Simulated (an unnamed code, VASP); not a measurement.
# One calculation of Bi, two programs

The input POSCAR:

```
Bi
1.0
   -1.9601920869      1.9601920869      1.9601920869
    1.9601920869     -1.9601920869      1.9601920869
    1.9601920869      1.9601920869     -1.9601920869
Bi
1
Direct
    0.0000000000      0.0000000000      0.0000000000
```

File INCAR.step1:

```
SYSTEM = Bi
PREC = Accurate
ENCUT = 520
ISMEAR = 0
SIGMA = 0.1
LREAL = .False.
LASPH = .True.
NELM = 100
NBANDS = 14
GGA = PE
ALGO = Normal
EDIFF = 1E-4
LWAVE = .True.
LCHARG = .False.
```

The input INCAR.step2:

```
SYSTEM = Bi
PREC = Accurate
ENCUT = 520
EDIFF = 1E-7
ISMEAR = 0
SIGMA = 0.1
LREAL = .False.
LASPH = .True.
NELM = 100
ALGO = Normal
ISIF = 2
LWAVE = .False.
LCHARG = .False.
METAGGA = R2SCAN
LMIXTAU = .True.
NBANDS = 14
ISTART = 1
```

Contents of KPOINTS:

```
Automatic mesh
0
Gamma
  16 16 16
  0 0 0
```

Input for the unnamed code:

```yaml
crystal:
  lattice:
    - [-1.9601920869, 1.9601920869, 1.9601920869]
    - [1.9601920869, -1.9601920869, 1.9601920869]
    - [1.9601920869, 1.9601920869, -1.9601920869]
  atoms:
    - { symbol: Bi, position: [0.0, 0.0, 0.0] }
basis:
  ecutwfc: 500
kpoints:
  mp_grid: { grid: [16, 16, 16] }
hamiltonian:
  xc: r2scan
scf:
  occupations: { method: gaussian, width: 0.1 }
output:
  forces: true
  stress: true
  eigenvalues: true
```

Alike in both runs: task single point; functional r2SCAN; k mesh 16 × 16 × 16; occupations gaussian, width 0.1 eV; no spin polarisation.

|  | VASP | unnamed code |
| --- | --- | --- |
| version | VASP 6.6.1 | unnamed code |
| potentials or method | VASP PAW PBE potentials, release 64 (Bi_d) | scalar-relativistic, plane waves, PAW |
| plane-wave cutoff (eV) | 520 | 500 |
| valence electrons in the cell | 15 | 15 |

|  | VASP | unnamed code | unnamed code less VASP |
| --- | --- | --- | --- |
| gap on the k mesh at the Fermi level (eV) | none | none | - |
| pressure (GPa) | 1.8 | 1.8 | +0.02 |

VASP's potentials were made for PBE, not for r2SCAN. A gap of «none» marks a metal or a gap that the smearing closes. With one functional, cell and mesh, what is left measures potentials, basis and numerics.

Spin-orbit coupling is off throughout.

Cost of the runs:

- unnamed code: 10 s of wall time on 1 thread of an Intel Xeon Platinum 8259CL (Skylake/Cascade Lake), started by `dft run input.yaml --threads 1 --pin off --max-ram 2560MiB --backend cpu --events-out ev --progress --plain --runs-dir out`.

Each time is that of a single run on a host shared with other jobs, which can slow it. A run may also have computed things that aren't shown. The unnamed code was a development build.
